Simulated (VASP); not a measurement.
Input of a VASP 6.6.1 run:

The input INCAR:

```
SYSTEM = Al25N24F
PREC     = Accurate       ! precision mode
ENCUT    = 520            ! plane-wave cutoff, eV
EDIFF    = 1E-6           ! SCF threshold, eV
ISMEAR   = -1             ! smearing method
SIGMA    = 0.05           ! smearing width, eV
LREAL    = Auto         
LASPH    = .True.         ! aspherical terms in the spheres
NELM     = 120            ! most SCF steps
ALGO     = Normal         ! electronic algorithm
ISIF     = 2              ! what is computed and relaxed
LWAVE    = .False.        ! write WAVECAR
LCHARG   = .False.        ! write CHGCAR
GGA      = PS             ! functional
NBANDS   = 132            ! bands
GGA_COMPAT= .False.      
NELMDL   = -8
```

The input KPOINTS:

```
Automatic mesh
0
Gamma
  1 1 1
  0 0 0
```

File POSCAR:

```
Al25N24F
1.0
   15.5685600000      0.0000000000      0.0000000000
   -7.7842800000     13.4827700000      0.0000000000
    0.0000000000      0.0000000000     15.0000000000
Al N F
25 24 1
Direct
    0.0677080000      0.1336010000      0.4902520000
    0.0677100000      0.3338850000      0.4902460000
    0.0684130000      0.5339580000      0.4914450000
    0.0686160000      0.7341900000      0.4907070000
    0.0684080000      0.9342150000      0.4914560000
    0.2697440000      0.1360650000      0.4947040000
    0.2679740000      0.3338850000      0.4900300000
    0.2697750000      0.5334450000      0.4946570000
    0.2690750000      0.7338510000      0.5013500000
    0.2690710000      0.9349910000      0.5013870000
    0.4687560000      0.1376660000      0.5132980000
    0.4691230000      0.3419250000      0.5146090000
    0.4692130000      0.5269750000      0.5144810000
    0.4687680000      0.7308800000      0.5132130000
    0.4686540000      0.9342240000      0.5105990000
    0.6677830000      0.1344560000      0.5079010000
    0.6671980000      0.3353740000      0.5025560000
    0.6617280000      0.5307680000      0.4762190000
    0.6671820000      0.7316010000      0.5024380000
    0.6677810000      0.9331070000      0.5078400000
    0.8674680000      0.1336230000      0.4977640000
    0.8672430000      0.3340840000      0.4951920000
    0.8669600000      0.5339010000      0.4858490000
    0.8669780000      0.7328440000      0.4858300000
    0.8672390000      0.9329340000      0.4951350000
    0.1357380000      0.0680740000      0.4906090000
    0.1344110000      0.2670930000      0.4878910000
    0.1357580000      0.4674420000      0.4905780000
    0.1355380000      0.6674990000      0.4938140000
    0.1355370000      0.8678070000      0.4938360000
    0.3356180000      0.0687990000      0.5044090000
    0.3374140000      0.2698820000      0.4921790000
    0.3374660000      0.4673200000      0.4921350000
    0.3356220000      0.6665960000      0.5043350000
    0.3352070000      0.8674910000      0.5057740000
    0.5342640000      0.0687050000      0.5127130000
    0.5347420000      0.2728710000      0.5200630000
    0.5347320000      0.6616530000      0.5199160000
    0.5342640000      0.8653570000      0.5126560000
    0.7339860000      0.0668860000      0.5053650000
    0.7336720000      0.2680830000      0.5026260000
    0.7324800000      0.4674090000      0.4837210000
    0.7325120000      0.6648760000      0.4836900000
    0.7336670000      0.8653710000      0.5025110000
    0.9339930000      0.0665790000      0.4939570000
    0.9339950000      0.2671950000      0.4939800000
    0.9343480000      0.4675490000      0.4902040000
    0.9348780000      0.6673220000      0.4847370000
    0.9343520000      0.8665800000      0.4901760000
    0.4721740000      0.4359470000      0.5971400000
```

Potentials or basis: VASP PAW PBE potentials, release 64 (Al, N, F).

The run is started by

```sh
$ cat potpaw_PBE.64/Al/POTCAR potpaw_PBE.64/N/POTCAR potpaw_PBE.64/F/POTCAR > POTCAR
$ mpirun -np 1 vasp_gam > vasp.out
```

(1) What does it give for the largest force?

(2) Estimate the band gap on the k mesh.

## Answers

(1) 0.028 eV/Å.

(2) 2.74 eV.

Caveat: the k points lie up to 0.47 Å⁻¹ apart; there is no dipole correction, which matters where the two faces differ; the PAW data sets were made with another functional, which shifts forces and pressure a little.

The PBEsol single point behind this (50 atoms in its input) took 25 min of wall time on one MPI rank of AMD EPYC 7R13 (Zen 3). The host was shared, so the time is rough.
